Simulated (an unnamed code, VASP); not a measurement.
One calculation of SiC, two programs

```xyz
2
Lattice="0.0000 2.1672 2.1853 2.1672 0.0000 2.1853 2.1672 2.1672 0.0000" Properties=species:S:1:pos:R:3 pbc="T T T"
Si    0.0000    0.0000    0.0000
C     1.0836    1.0836    1.0926
```

Change from the starting cell: epitaxial_xy strain -0.5%.

Alike in both runs: task single point; functional HSE06; k mesh 8 × 8 × 8; no spin polarisation.

|  | VASP | unnamed code |
| --- | --- | --- |
| version | VASP 6.6.1 | unnamed code |
| potentials or method | VASP PAW PBE potentials, release 64 (Si, C) | plane waves, PAW |
| plane-wave cutoff (eV) | 520 | 420 |
| occupations | gaussian, width 0.01 eV | fixed |
| valence electrons in the cell | 8 | 8 |

```tsv
	VASP	unnamed code	unnamed code less VASP
gap on the k mesh at the Fermi level (eV)	2.18	2.18	-0.003
pressure (GPa)	0.0	0.4	+0.39
traceless stress, the component that is largest in VASP (GPa)	-1.57	-1.56	+0.007
```

The unnamed code's warnings: stress exchange threshold loose, stress scf threshold loose.

Run times:

|  | VASP | unnamed code |
| --- | --- | --- |
| wall time | not given | 31 s |
| run on | 1 core | 2 threads |
| processor | AMD EPYC 7R43 (Zen 3) | Arm Neoverse V1 |
| launch command | `mpirun -np 1 vasp_std > vasp.out` | `dft run input.yaml --threads 2 --pin off --max-ram 2211MiB --backend cpu --events-out ev --progress --plain --runs-dir out` |

Each run was timed once on a host shared with other jobs, which can slow it. A run may also have computed things that aren't shown. The unnamed code was a development build.
